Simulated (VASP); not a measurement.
KCl:

```
K Cl
1.0
     3.77081    0.00000    0.00000
     0.00000    3.77081    0.00000
     0.00000    0.00000    3.77081
K Cl
1 1
Direct
  0.00000 0.00000 0.00000
  0.50000 0.50000 0.50000
```

Base run:

* Program: VASP 6.6.1
* Functional: PBE
* Potentials or basis: VASP PAW PBE potentials, release 64 (K_sv, Cl)
* Cutoff: 500 eV
* k mesh: 8 × 8 × 8
* Occupations: gaussian, width 0.01 eV
* Spin: no spin polarisation

Its results: band gap on the k mesh 5.03 eV (least direct gap 5.24 eV); pressure 1.1 GPa.

Problem. The run is repeated on the same cell with these changes: functional from PBE to r2SCAN; cutoff from 500 eV to 550 eV; k mesh from 8 × 8 × 8 to 4 × 4 × 4. What comes out?

Solution. Band gap on the k mesh 5.81 eV (least direct gap 6.02 eV); pressure 0.0 GPa.

Several settings changed at once.

Caveats: the PAW data sets were made with another functional, which shifts forces and pressure a little (at least some runs).

A k mesh can miss the band edges.

Wall-clock times with 2 atoms in the input: PBE single point, 22 s; r2SCAN single point, 38 s. They ran on one MPI rank of AMD EPYC 7R13 (Zen 3). Launch command: `mpirun -np 1 vasp_std > vasp.out`. Each time covers all that its run computed. The hosts were shared with other jobs.
